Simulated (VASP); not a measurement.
Wanted: the native input for a VASP 6.6.1 run.

```yaml
Task: single point
Functional: r2SCAN
Dispersion: D3(BJ)
Potentials_or_basis: VASP PAW PBE potentials, release 64 (Sn_d, Se)
Cutoff: 520 eV
k_mesh: 8 × 8 × 5
Occupations: fermi-dirac, width 0.05 eV
Spin: no spin polarisation
Dipole_correction: no
Further_INCAR_settings: ALGO = Normal; EDIFF = 1e-06; NBANDS = 20
```

SnSe2:

```
Sn Se
1.0
     3.82526    0.00000    0.00000
    -1.91263    3.31278    0.00000
     0.00000    0.00000    6.22299
Sn Se
1 2
Direct
  0.00000 0.00000 0.00000
  0.66667 0.33333 0.74723
  0.33333 0.66667 0.25277
```

One way to write it, as run:

POSCAR

```
SnSe2
1.0
    3.8252648286      0.0000000000      0.0000000000
   -1.9126324143      3.3127765178      0.0000000000
    0.0000000000      0.0000000000      6.2229857368
Sn Se
1 2
Direct
    0.0000000000      0.0000000000      0.0000000000
    0.6666666667      0.3333333333      0.7472290807
    0.3333333333      0.6666666667      0.2527709193
```

INCAR.step1

```
SYSTEM = SnSe2
PREC = Accurate
ENCUT = 520
ISMEAR = -1
SIGMA = 0.05
LREAL = .False.
LASPH = .True.
NELM = 80
NBANDS = 20
GGA = PE
ALGO = Normal
EDIFF = 1E-4
LWAVE = .True.
LCHARG = .False.
```

INCAR.step2

```
SYSTEM = SnSe2
PREC = Accurate
ENCUT = 520
EDIFF = 1E-6
ISMEAR = -1
SIGMA = 0.05
LREAL = .False.
LASPH = .True.
NELM = 80
ALGO = Normal
ISIF = 2
LWAVE = .False.
LCHARG = .False.
METAGGA = R2SCAN
LMIXTAU = .True.
IVDW = 12
VDW_S6 = 1.0
VDW_S8 = 0.78981345
VDW_A1 = 0.49484001
VDW_A2 = 5.73083694
NBANDS = 20
ISTART = 1
```

KPOINTS

```
regular mesh
0
Gamma
  8 8 5
  0 0 0
```

Potentials or basis: VASP PAW PBE potentials, release 64 (Sn_d, Se).

Run with:

```bash
$ cat potpaw_PBE.64/Sn_d/POTCAR potpaw_PBE.64/Se/POTCAR > POTCAR
$ cp INCAR.step1 INCAR
$ mpirun -np 1 vasp_std > vasp.out
$ cp INCAR.step2 INCAR
$ mpirun -np 1 vasp_std > vasp.out
```

Results of the run:

- Pressure: 0.1 GPa
- Largest force: 0.016 eV/Å
- Band gap on the k mesh: 1.01 eV (least direct gap 1.54 eV)
- Dispersion energy per atom: -0.166 eV

Caveat: the PAW data sets were made with another functional, which shifts forces and pressure a little; spin-orbit coupling is left out, which moves the levels of the heavy elements.

It took 90 s on 1 thread of Intel(R) Xeon(R) 6975P-C (Granite Rapids), on a shared host, peak memory 0.23 GiB.
